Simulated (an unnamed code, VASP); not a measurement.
## BiB2As: VASP beside the unnamed code

The input POSCAR:

```
BiB2As
1.0
    3.6501391275      0.0000000000      0.0000000000
    0.0000000000      3.6501391275      0.0000000000
    0.0000000000      0.0000000000      5.2246087790
As B Bi
1 2 1
Direct
    0.0000000000      0.0000000000      0.0000000000
    0.0000000000      0.5000000000      0.7807602850
    0.5000000000      0.0000000000      0.2192397150
    0.5000000000      0.5000000000      0.5000000000
```

Contents of INCAR.step1:

```
SYSTEM = BiB2As
PREC     = Accurate       ! precision mode
ENCUT    = 520            ! plane-wave cutoff, eV
ISMEAR   = 0              ! smearing method
SIGMA    = 0.01           ! smearing width, eV
LREAL    = .False.        ! projectors in reciprocal space
LASPH    = .True.         ! aspherical terms in the spheres
NELM     = 80             ! most SCF steps
NBANDS   = 21             ! bands
GGA      = PE             ! functional
ALGO     = Normal         ! electronic algorithm
EDIFF    = 1E-4           ! SCF threshold, eV
LWAVE    = .True.         ! write WAVECAR
LCHARG   = .False.        ! write CHGCAR
```

File INCAR.step2:

```
SYSTEM = BiB2As
PREC     = Accurate       ! precision mode
ENCUT    = 520            ! plane-wave cutoff, eV
EDIFF    = 1E-6           ! SCF threshold, eV
ISMEAR   = 0              ! smearing method
SIGMA    = 0.01           ! smearing width, eV
LREAL    = .False.        ! projectors in reciprocal space
LASPH    = .True.         ! aspherical terms in the spheres
NELM     = 80             ! most SCF steps
ALGO     = Normal         ! electronic algorithm
ISIF     = 2              ! what is computed and relaxed
LWAVE    = .False.        ! write WAVECAR
LCHARG   = .False.        ! write CHGCAR
METAGGA  = R2SCAN         ! meta-GGA
LMIXTAU  = .True.       
NBANDS   = 21             ! bands
ISTART   = 1
```

File KPOINTS:

```
Automatic mesh
0
Gamma
  6 6 4
  0 0 0
```

Input for the unnamed code:

```yaml
crystal:
  lattice:
    - [3.6501391275, 0.0, 0.0]
    - [0.0, 3.6501391275, 0.0]
    - [0.0, 0.0, 5.224608779]
  atoms:
    - { symbol: As, position: [0.0, 0.0, 0.0] }
    - { symbol: B, position: [0.0, 0.5, 0.780760285] }
    - { symbol: Bi, position: [0.5, 0.5, 0.5] }
    - { symbol: B, position: [0.5, 0.0, 0.219239715] }
kpoints:
  mp_grid: { grid: [6, 6, 4] }
hamiltonian:
  xc: r2scan
scf:
  occupations: { method: fixed }
  n_extra_bands: 5
output:
  forces: true
  stress: true
  eigenvalues: true
```

Alike in both runs: task single point; functional r2SCAN; k mesh 6 × 6 × 4; no spin polarisation.

```csv
,VASP,unnamed code
version,VASP 6.6.1,unnamed code
potentials or method,"VASP PAW PBE potentials, release 64 (As, B, Bi_d)","plane waves, PAW"
plane-wave cutoff (eV),520,500
occupations,"gaussian, width 0.01 eV",fixed
valence electrons in the cell,26,36
```

VASP gave:

```
gap on the k mesh at the Fermi level (eV) : 0.51
pressure (GPa)                            : -3.0
rms of the force components (eV/Å)        : 0.023
```

Q: Which values does the unnamed code return?

A: gap on the k mesh at the Fermi level (eV): 0.51; pressure (GPa): -2.9; rms of the force components (eV/Å): 0.019.

VASP's potentials were made for PBE, not for r2SCAN. VASP's potentials hold 26 valence electrons a cell and the unnamed code's 36, so a difference there can come from the potentials and not from the codes.

Spin-orbit coupling is off throughout.

Cost of the runs:

|  | VASP | unnamed code |
| --- | --- | --- |
| wall time | not given | 6.8 s |
| run on | 1 core | 2 threads |
| processor | Intel Xeon 6975P-C (Granite Rapids) | Arm Neoverse V1 |
| launch command | `mpirun -np 1 vasp_std > vasp.out` | `dft run input.yaml --threads 2 --pin off --max-ram 2764MiB --backend cpu --events-out ev --progress --plain --runs-dir out` |

Each run was timed once on a shared host, so it is rough. A run may also have computed things that aren't shown. The unnamed code was a development build. These times show the scale of the cost.
